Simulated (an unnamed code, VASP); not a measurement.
TaS2: VASP beside the unnamed code

INCAR

```
SYSTEM = TaS2
  PREC = Accurate
  ENCUT = 400
  EDIFF = 1E-6
  ISMEAR = -1
  SIGMA = 0.02
  LREAL = .FALSE.
  LASPH = .TRUE.
  NELM = 120
  ALGO = Normal
  ISIF = 2
  LWAVE = .FALSE.
  LCHARG = .FALSE.
  GGA = PE
  NBANDS = 18
  GGA_COMPAT = .FALSE.
  NELMDL = -8
```

The input KPOINTS:

```
Automatic mesh
0
G
  17 17 1
  0 0 0
```

POSCAR

```
TaS2
1.0
    3.3376260316      0.0000000000      0.0000000000
   -1.6688130158      2.8904689317      0.0000000000
    0.0000000000      0.0000000000     18.1014127913
Ta S
1 2
Direct
    0.3333333300      0.6666666700      0.5000452900
    0.0000000000      0.0000000000      0.5862201431
    0.0000000000      0.0000000000      0.4143323000
```

Input for the unnamed code:

```yaml
crystal:
  lattice:
    - [3.3376260316, 0.0, 0.0]
    - [-1.6688130158, 2.8904689317, 0.0]
    - [0.0, 0.0, 18.1014127913]
  atoms:
    - { symbol: Ta, position: [0.33333333, 0.66666667, 0.50004529] }
    - { symbol: S, position: [0.0, 0.0, 0.5862201431] }
    - { symbol: S, position: [0.0, 0.0, 0.4143323] }
hamiltonian:
  xc: pbe
  pseudopotentials:
    kind: all_electron
    lapw: { muffin_tin_radii: { Ta: 1.228, S: 0.963 } }
kpoints:
  mp_grid: { grid: [17, 17, 1] }
scf:
  occupations: { method: fermi_dirac, width: 0.02 }
  convergence: { dr2_threshold: 1.0e-09 }
output:
  eigenvalues: true
  forces: true
basis:
  ecutwfc: 400
```

Alike in both runs: task single point; functional PBE; k mesh 17 × 17 × 1; occupations fermi-dirac, width 0.02 eV; no spin polarisation.

|  | VASP | unnamed code |
| --- | --- | --- |
| version | VASP 6.6.1 | unnamed code |
| potentials or method | VASP PAW PBE potentials, release 64 (Ta_pv, S), cutoff 400 eV | all-electron LAPW, scalar-relativistic |

VASP gave:

- gap on the k mesh at the Fermi level (eV): none
- rms of the force components (eV/Å): 0.080

**Question.** Estimate the unnamed code's values.

**Answer.** gap on the k mesh at the Fermi level (eV): none; rms of the force components (eV/Å): 0.079.

Atom by atom the forces differ by 0.001 eV/Å (rms over components). A gap of «none» marks a metal or a gap that the smearing closes. The unnamed code ran all-electron here, and VASP with PAW potentials.

Neither program's run includes spin-orbit coupling.

How long it took:

- unnamed code: 96 s of wall time on 4 threads of an Arm Neoverse N1, started by `dft run input.yaml --threads 4 --pin off --max-ram 10240MiB --backend cpu --events-out ev --progress --plain --runs-dir out`.

Each run was timed once on a host shared with other jobs, which can slow it. A run may also have computed things that aren't shown. The unnamed code was a development build. These times show the scale of the cost.
